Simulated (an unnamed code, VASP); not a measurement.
**WSe2 in VASP and in the unnamed code**

```
CELL_PARAMETERS angstrom
3.29967 0.00000 0.00000
-1.64983 2.85759 0.00000
0.00000 0.00000 13.14862
ATOMIC_POSITIONS crystal
W 0.33333 0.66667 0.25000
W 0.66667 0.33333 0.75000
Se 0.33333 0.66667 0.62334
Se 0.66667 0.33333 0.12334
Se 0.33333 0.66667 0.87666
Se 0.66667 0.33333 0.37666
```

Alike in both runs: task single point; functional r2SCANh; k mesh 6 × 6 × 2; no spin polarisation.

|  | VASP | unnamed code |
| --- | --- | --- |
| version | VASP 6.6.1 | unnamed code |
| potentials or method | VASP PAW PBE potentials, release 64 (W_sv, Se) | plane waves, PAW |
| plane-wave cutoff (eV) | 520 | 500 |
| occupations | gaussian, width 0.01 eV | fixed |
| valence electrons in the cell | 52 | 92 |

|  | VASP | unnamed code | unnamed code less VASP |
| --- | --- | --- | --- |
| gap on the k mesh at the Fermi level (eV) | 1.61 | 1.60 | -0.006 |
| pressure (GPa) | 0.1 | 0.0 | -0.11 |
| traceless stress, the component that is largest in VASP (GPa) | -0.07 | -0.06 | +0.005 |
| rms of the force components (eV/Å) | 0.080 | 0.089 | +0.0089 |

VASP's potentials were made for PBE, not for r2SCANh. Atom by atom the forces differ by 0.009 eV/Å (rms over components). VASP's potentials hold 52 valence electrons a cell and the unnamed code's 92, so a difference there can come from the potentials and not from the codes. The unnamed code's warnings: stress exchange threshold loose, stress scf threshold loose.

Neither program's run includes spin-orbit coupling.

How long it took:

|  | VASP | unnamed code |
| --- | --- | --- |
| wall time | not given | 193 s |
| run on | 4 cores (one MPI rank each) | 4 threads |
| processor | Intel Xeon Platinum 8259CL (Skylake/Cascade Lake) | Intel Xeon Platinum 8259CL (Skylake/Cascade Lake) |
| launch command | `mpirun -np 4 vasp_std > vasp.out` | `dft run input.yaml --threads 4 --pin off --max-ram 9216MiB --backend cpu --events-out ev --progress --plain --runs-dir out` |

Each run was timed once on a shared host, so it is rough. A time includes anything else that the run computed. The unnamed code was a development build. These times show the scale of the cost.
